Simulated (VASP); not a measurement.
# Ti in VASP: single point with LDA

Aim: the single point of Ti with LDA.

Program: VASP 6.6.1. These are calculated values, not measurements. Logs are shortened: lines on timing, memory, paths and dates and some standing lists are left out, and cuts for length are marked.

## (1) The cell of the first run

The cell holds a slab with vacuum, 3 atoms: a = 2.874 Å, b = 2.874 Å, c = 28.240 Å, α = 90.00°, β = 90.00°, γ = 120.00°.

## (2) Single point, LDA

Input file INCAR:

```
PREC     = Accurate       # precision mode
ENCUT    = 400            # plane-wave cutoff, eV
EDIFF    = 1E-6           # SCF threshold, eV
ISMEAR   = 1              # smearing method
SIGMA    = 0.1            # smearing width, eV
LREAL    = False          # projectors in reciprocal space
LASPH    = True           # aspherical terms in the spheres
NELM     = 120            # most SCF steps
ALGO     = Normal         # electronic algorithm
ISIF     = 2              # what is computed and relaxed
LWAVE    = False          # write WAVECAR
LCHARG   = False          # write CHGCAR
LDIPOL   = True         
IDIPOL   = 3            
DIPOL    = 0.5 0.5 0.326
NBANDS   = 25             # bands
GGA_COMPAT= False        
NELMDL   = -8
```

Input file KPOINTS:

```
regular mesh
0
Gamma
  15 15 1
```

Input file POSCAR:

```
Ti
1.0
    2.8737706379      0.0000000000      0.0000000000
   -1.4368853190      2.4887583770      0.0000000000
    0.0000000000      0.0000000000     28.2401613672
Ti
3
Direct
    0.6666666667      0.3333333333      0.2478739377
    0.3333333333      0.6666666667      0.3231058285
    0.6666666667      0.3333333333      0.4065355484
```

Potentials or basis: VASP PAW LDA potentials, release 64 (Ti_sv).

Run with:

```bash
cat potpaw_LDA.64/Ti_sv/POTCAR > POTCAR
mpirun -np 1 vasp_std > vasp.out
```

OUTCAR:

```text
PREC = Accurate
   ENCUT = 400
   EDIFF = 1E-6
   ISMEAR = 1
   LREAL = False
   LASPH = True
   NELM = 120
   ISIF = 2
   NELMDL = -8

 ion  position               nearest neighbor table
   1  0.667  0.333  0.248-   2 2.70   2 2.70   2 2.70
   2  0.333  0.667  0.323-   1 2.70   1 2.70   1 2.70   3 2.88   3 2.88   3 2.88
   3  0.667  0.333  0.407-   2 2.88   2 2.88   2 2.88

  LATTYP: Found a hexagonal cell.
 ALAT       =     2.8737706379
 C/A-ratio  =     9.8268668330

  Lattice vectors:

 A1 = (   2.8737706379,   0.0000000000,   0.0000000000)
 A2 = (  -1.4368853190,   2.4887583770,   0.0000000000)
 A3 = (   0.0000000000,   0.0000000000,  28.2401613672)

Analysis of symmetry for initial positions (statically):
=====================================================================
 Subroutine PRICEL returns:
 Original cell was already a primitive cell.

 Routine SETGRP: Setting up the symmetry group for a
 hexagonal supercell.

 Subroutine GETGRP returns: Found  6 space group operations
 (whereof  6 operations were pure point group operations)
 out of a pool of 24 trial point group operations.

The static configuration has the point symmetry C_3v.

Analysis of symmetry for dynamics (positions and initial velocities):
=====================================================================
 Subroutine PRICEL returns:
 Original cell was already a primitive cell.

 Routine SETGRP: Setting up the symmetry group for a
 hexagonal supercell.

 Subroutine GETGRP returns: Found  6 space group operations
 (whereof  6 operations were pure point group operations)
 out of a pool of 24 trial point group operations.

The dynamic configuration has the point symmetry C_3v.

 Subroutine INISYM returns: Found  6 space group operations
 (whereof  6 operations are pure point group operations),
 and found     1 'primitive' translations

----------------------------------------------------------------------------------------

                                     Primitive cell

  volume of cell :     201.9770

  direct lattice vectors                    reciprocal lattice vectors
     2.873770638  0.000000000  0.000000000     0.347974882  0.200903392  0.000000000
    -1.436885319  2.488758377  0.000000000     0.000000000  0.401806784  0.000000000
     0.000000000  0.000000000 28.240161367     0.000000000  0.000000000  0.035410563

  length of vectors
     2.873770638  2.873770638 28.240161367     0.401806784  0.401806784  0.035410563
[... 89 lines left out ...]
   ISIF   =      2    stress and relaxation
   ISYM   =      2    0-nonsym 1-usesym 2-fastsym
   POTIM  = 0.5000    time-step for ionic-motion
   TEBEG  =    0.0;   TEEND  =   0.0 temperature during run
   PSTRESS=    0.0 pullay stress
   NELECT =      36.0000    total number of electrons
   NUPDOWN=      -1.0000    fix difference up-down
   EMIN   =  10.00;   EMAX   =-10.00  energy-range for DOS
   EFERMI =   0.00;   METHOD = LEGACY
   ISMEAR =     1;   SIGMA  =   0.10  broadening in eV -4-tet -1-fermi 0-gaus
   EFERMI_NEDOS =   21; number of points for ismear=-14 and -15
   IALGO  =     38    algorithm
   IMIX   =      4    mixing-type and parameters
     AMIX     =   0.40;   BMIX     =  1.00
     AMIX_MAG =   1.60;   BMIX_MAG =  1.00
  volume/ion in A,a.u.               =      67.33       454.34
  Fermi-wavevector in a.u.,A,eV,Ry     =   0.921315  1.741034 11.548925  0.848822
  Thomas-Fermi vector in A             =   2.046718
   LORBIT       =      0    0 simple, 1 ext, 2 COOP (PROOUT), +10 PAW based schemes
   GGA     = CA    functional components
   LHFCALC =     F    Hartree Fock is set to
   AEXX    =    0.0000 exact exchange contribution
   IVDW    =     0    specifies the selected vdW correction
   LEPSILON=     F    determine dielectric tensor
   LRPA    =     F    only Hartree local field effects (RPA)
 non-spin polarized calculation
 Methfessel and Paxton  Order N= 1 SIGMA  =   0.10
  energy-cutoff  :      400.00
  volume of cell :      201.98
 maximum number of plane-waves:      3705
 NGX is ok and might be reduce to    20

 dipolmoment           0.000000      0.000000      0.004890 electrons x Angstroem

 number of electron      36.0000020 magnetization

 dipolmoment           0.000000      0.000000     -0.001168 electrons x Angstroem

 Free energy of the ion-electron system (eV)
  ---------------------------------------------------
  ext. energy  EPLUGINS =         0.00000000
  ---------------------------------------------------
  free energy    TOTEN  =       -23.55456400 eV

  energy without entropy =      -23.54914499  energy(sigma->0) =      -23.55275766

 E-fermi :  -1.2959     XC(G=0):  -3.7133

 val. band max:       -1.3089147961   @ k =   0.0667   0.0667   0.0000
 cond. band min:      -1.2935557261   @ k =   0.1333   0.1333   0.0000
 fundamental gap:      0.0153590701
 Fermi energy:        -1.2959198563

 k-point     1 :       0.0000    0.0000    0.0000
  band No.  band energies     occupation
      1     -57.3728      2.00000
      2     -57.3207      2.00000
      3     -57.0196      2.00000
      4     -34.2664      2.00000
      5     -34.0576      2.00000
      6     -33.6549      2.00000
[... 661 lines left out ...]
     24       1.4305      0.00000
     25       1.6303      0.00000

 [... further k-points ...]

------------------------ aborting loop because EDIFF is reached ----------------------------------------

 vacuum level on the upper side and lower side of the slab       (xc-potential included)        -0.023         0.006

  FORCE on cell =-STRESS in cart. coord.  units (eV):
  Direction    XX          YY          ZZ          XY          YZ          ZX
  --------------------------------------------------------------------------------------
  -------------------------------------------------------------------------------------
  Total       -2.4218512     -2.4218512     -1.5283383      0.0000000      0.0000000     -0.0000000
  in kB      -19.2112679    -19.2112679    -12.1235014      0.0000000      0.0000000     -0.0000000
  external PRESSURE =     -16.8486791 kB  Pullay stress =       0.0000000 kB

 VOLUME and BASIS-vectors are now :
 -----------------------------------------------------------------------------
  energy-cutoff  :      400.00
  volume of cell :      201.98
      direct lattice vectors                 reciprocal lattice vectors
     2.873770638  0.000000000  0.000000000     0.347974882  0.200903392  0.000000000
    -1.436885319  2.488758377  0.000000000     0.000000000  0.401806784  0.000000000
     0.000000000  0.000000000 28.240161367     0.000000000  0.000000000  0.035410563

 POSITION                                       TOTAL-FORCE (eV/Angst)
 -----------------------------------------------------------------------------------
      1.43689      0.82959      7.00000         0.000000     -0.000000     -0.034713
     -0.00000      1.65917      9.12456         0.000000      0.000000      0.582180
      1.43689      0.82959     11.48063        -0.000000     -0.000000     -0.547468
 -----------------------------------------------------------------------------------
    total drift:                                0.000000     -0.000000     -0.001874

  FREE ENERGIE OF THE ION-ELECTRON SYSTEM (eV)
  ---------------------------------------------------
  free  energy   TOTEN  =       -23.5545639961 eV

  energy  without entropy=      -23.5491449860  energy(sigma->0) =      -23.55275766

 vacuum level on the upper side and lower side of the slab         3.334         3.364
```

Wall time 5.2 min (1 thread of AMD EPYC (Zen 3), shared host); peak memory 0.21 GiB.

What came out:

| Item | Value |
| --- | --- |
| Free energy | -23.5546 eV |
| Largest force | 0.582 eV/Å |
| Band gap on the k mesh | zero (bands 18 and 19 overlap by 0.91 eV) |

Forces on the atoms (eV/Å):
```
Ti   0.000  0.000 -0.035
Ti   0.000  0.000  0.582
Ti   0.000  0.000 -0.547
```

Levels at points of the mesh, in eV from the Fermi level:
```
           k point  band 14  band 15  band 16  band 17  band 18  band 19  band 20  band 21  band 22  band 23
(0.00, 0.00, 0.00)    -4.13    -2.96    -0.16    -0.06     0.60     0.74     0.74     0.82     0.82     1.15
```
